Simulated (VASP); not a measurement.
# Ta2Si (P6/mmm) in VASP: notebook, part 2 of 2

VASP 6.6.1. The steps go on from the part before.

### Step 4. Single point, PBE

This run uses another cell than the first one, of 33.17 Å³/atom, 1.947 times its volume.

File INCAR:

```
PREC = Accurate
ENCUT = 520
EDIFF = 1E-6
ISMEAR = 0
SIGMA = 0.1
LREAL = False
LASPH = True
NELM = 100
ALGO = Normal
ISIF = 2
LWAVE = False
LCHARG = False
GGA = PE
NBANDS = 20
```

File KPOINTS:

```
regular mesh
0
Gamma
  6 6 6
```

File POSCAR:

```
Ta2Si
1.0
    5.7229628900      0.0000000000      0.0000000000
   -2.8614814400      4.9562312500      0.0000000000
    0.0000000000      0.0000000000      3.5081762500
Ta Si
2 1
Direct
    0.3333333300      0.6666666700      0.5000000000
    0.6666666700      0.3333333300      0.5000000000
    0.0000000000      0.0000000000      0.0000000000
```

Potentials or basis: VASP PAW PBE potentials, release 64 (Ta_pv, Si).

The run is started by

```sh
$ cat potpaw_PBE.64/Ta_pv/POTCAR potpaw_PBE.64/Si/POTCAR > POTCAR
$ mpirun -np 1 vasp_std > vasp.out
```

OUTCAR:

```text
PREC = Accurate
   ENCUT = 520
   EDIFF = 1E-6
   ISMEAR = 0
   LREAL = False
   LASPH = True
   NELM = 100
   ISIF = 2
   GGA = PE

 ion  position               nearest neighbor table
   1  0.333  0.667  0.500-   2 3.30   2 3.30   2 3.30
   2  0.667  0.333  0.500-   1 3.30   1 3.30   1 3.30
   3  0.000  0.000  0.000-

  LATTYP: Found a hexagonal cell.
 ALAT       =     5.7229628900
 C/A-ratio  =     0.6129999997

  Lattice vectors:

 A1 = (   5.7229628900,   0.0000000000,   0.0000000000)
 A2 = (  -2.8614814400,   4.9562312500,   0.0000000000)
 A3 = (   0.0000000000,   0.0000000000,   3.5081762500)

Analysis of symmetry for initial positions (statically):
=====================================================================
 Subroutine PRICEL returns:
 Original cell was already a primitive cell.

 Routine SETGRP: Setting up the symmetry group for a
 hexagonal supercell.

 Subroutine GETGRP returns: Found 24 space group operations
 (whereof 24 operations were pure point group operations)
 out of a pool of 24 trial point group operations.

The static configuration has the point symmetry D_6h.

Analysis of symmetry for dynamics (positions and initial velocities):
=====================================================================
 Subroutine PRICEL returns:
 Original cell was already a primitive cell.

 Routine SETGRP: Setting up the symmetry group for a
 hexagonal supercell.

 Subroutine GETGRP returns: Found 24 space group operations
 (whereof 24 operations were pure point group operations)
 out of a pool of 24 trial point group operations.

The dynamic configuration has the point symmetry D_6h.

 Subroutine INISYM returns: Found 24 space group operations
 (whereof 24 operations are pure point group operations),
 and found     1 'primitive' translations

[... 107 lines left out ...]
   NELECT =      26.0000    total number of electrons
   NUPDOWN=      -1.0000    fix difference up-down
   EMIN   =  10.00;   EMAX   =-10.00  energy-range for DOS
   EFERMI =   0.00;   METHOD = LEGACY
   ISMEAR =     0;   SIGMA  =   0.10  broadening in eV -4-tet -1-fermi 0-gaus
   EFERMI_NEDOS =   21; number of points for ismear=-14 and -15
   IALGO  =     38    algorithm
   IMIX   =      4    mixing-type and parameters
     AMIX     =   0.40;   BMIX     =  1.00
     AMIX_MAG =   1.60;   BMIX_MAG =  1.00
  volume/ion in A,a.u.               =      33.17       223.84
  Fermi-wavevector in a.u.,A,eV,Ry     =   1.046601  1.977790 14.903475  1.095375
  Thomas-Fermi vector in A             =   2.181446
   LORBIT       =      0    0 simple, 1 ext, 2 COOP (PROOUT), +10 PAW based schemes
   GGA     = PE    functional components
   LHFCALC =     F    Hartree Fock is set to
   AEXX    =    0.0000 exact exchange contribution
   IVDW    =     0    specifies the selected vdW correction
   LEPSILON=     F    determine dielectric tensor
   LRPA    =     F    only Hartree local field effects (RPA)
 non-spin polarized calculation
 Gauss-broadening in eV      SIGMA  =   0.10
  energy-cutoff  :      520.00
  volume of cell :       99.51
 maximum number of plane-waves:      2713
 NGX is ok and might be reduce to    48
   NGX = 21   NGY = 21   NGZ = 13

 number of electron      25.9999995 magnetization

 Free energy of the ion-electron system (eV)
  ---------------------------------------------------
  ext. energy  EPLUGINS =         0.00000000
  ---------------------------------------------------
  free energy    TOTEN  =       -21.10312821 eV

  energy without entropy =      -21.07000503  energy(sigma->0) =      -21.08656662

 E-fermi :   1.9375     XC(G=0):  -9.2006

 val. band max:        1.9023868838   @ k =   0.3333   0.3333   0.1667
 cond. band min:       1.9396387138   @ k =   0.1667   0.1667   0.1667
 fundamental gap:      0.0372518300
 Fermi energy:         1.9374861475

 k-point     1 :       0.0000    0.0000    0.0000
  band No.  band energies     occupation
      1     -33.3457      2.00000
      2     -33.3293      2.00000
      3     -33.3293      2.00000
      4     -33.3242      2.00000
      5     -33.2124      2.00000
      6     -33.2124      2.00000
[... 541 lines left out ...]
     19       4.5587      0.00000
     20       4.7494      0.00000

 [... further k-points ...]
[... 5 lines left out ...]
  --------------------------------------------------------------------------------------
  -------------------------------------------------------------------------------------
  Total      -15.0928837    -15.0928837    -16.4067505     -0.0000000      0.0000000      0.0000000
  in kB     -243.0126666   -243.0126669   -264.1674234     -0.0000002      0.0000000      0.0000000
  external PRESSURE =    -250.0642523 kB  Pullay stress =       0.0000000 kB

 VOLUME and BASIS-vectors are now :
 -----------------------------------------------------------------------------
  energy-cutoff  :      520.00
  volume of cell :       99.51
      direct lattice vectors                 reciprocal lattice vectors
     5.722962890  0.000000000  0.000000000     0.174734664  0.100883105  0.000000000
    -2.861481440  4.956231250  0.000000000     0.000000000  0.201766211  0.000000000
     0.000000000  0.000000000  3.508176250     0.000000000  0.000000000  0.285048392

 POSITION                                       TOTAL-FORCE (eV/Angst)
 -----------------------------------------------------------------------------------
     -0.00000      3.30415      1.75409         0.000000     -0.000000      0.000000
      2.86148      1.65208      1.75409        -0.000000      0.000000      0.000000
      0.00000      0.00000      0.00000         0.000000      0.000000      0.000000
 -----------------------------------------------------------------------------------
    total drift:                               -0.000000      0.000000      0.000000

  FREE ENERGIE OF THE ION-ELECTRON SYSTEM (eV)
  ---------------------------------------------------
  free  energy   TOTEN  =       -21.1031282138 eV

  energy  without entropy=      -21.0700050270  energy(sigma->0) =      -21.08656662
```

stdout:

```text
POSCAR found type information on POSCAR TaSi
 POSCAR found :  2 types and       3 ions
 scaLAPACK will be used
 LDA part: xc-table for (Slater+PW92), standard interpolation
 POSCAR, INCAR and KPOINTS ok, starting setup
 FFT: planning ... GRIDC
 FFT: planning ... GRID_SOFT
 FFT: planning ... GRID
 WAVECAR not read
 entering main loop
```

It took 29 s on 1 thread of Intel Xeon 6975P-C (Granite Rapids), shared host; peak memory 0.25 GiB.

What came out:

- Free energy: -21.1031 eV
- Pressure: -25.0 GPa
- Band gap on the k mesh: zero (band 13 reaches 2.23 eV, above the bottom of band 14 at 1.60 eV)

Stress tensor (GPa, compression positive):
```
-24.30   0.00   0.00
  0.00 -24.30   0.00
  0.00   0.00 -26.42
```

Levels at points of the mesh, in eV from the Fermi level:
```
           k point  band 9  band 10  band 11  band 12  band 13  band 14  band 15  band 16  band 17  band 18
(0.00, 0.00, 0.00)   -1.77    -1.77    -1.18    -0.83    -0.25    -0.25     1.21     1.21     2.17     2.17
(0.50, 0.00, 0.00)   -2.49    -1.46    -0.76    -0.57    -0.49     1.06     1.10     1.58     1.63     1.66
(0.00, 0.00, 0.50)   -0.89    -0.89    -0.43    -0.43     0.29     0.29     0.42     0.42     0.87     1.34
(0.50, 0.00, 0.50)   -1.74    -1.70    -1.40    -0.76    -0.23    -0.16     1.10     1.61     2.06     2.48
```

Caveat: spin-orbit coupling is left out, which moves the levels of the heavy elements.

### Step 5. Overview

| task | cell | k mesh | cutoff (eV) | gap on the mesh (eV) | pressure (GPa) |
| --- | --- | --- | --- | --- | --- |
| single point | a = 4.648, b = 4.648, c = 2.731 Å, angles 90.0, 90.0, 120.0°, 3 atoms | 12 × 12 × 16 | 520 | none | 0.2 |
| relaxation of cell and atoms | relaxed from a = 4.665, b = 4.665, c = 2.731 Å, angles 90.0, 90.0, 120.0°, 3 atoms | 12 × 12 × 16 | 600 | none | 0.0 |
| single point | a = 5.723, b = 5.723, c = 3.508 Å, angles 90.0, 90.0, 120.0°, 3 atoms | 6 × 6 × 6 | 520 | none | -25.0 |

Alike in all rows: level PBE; potentials or basis VASP PAW PBE potentials, release 64 (Ta_pv, Si); no spin polarisation; smearing gaussian 0.1 eV.

Caveats: spin-orbit coupling is left out, which moves the levels of the heavy elements.

Total energies depend on the potentials used, so only differences within one code and one set of settings carry meaning.
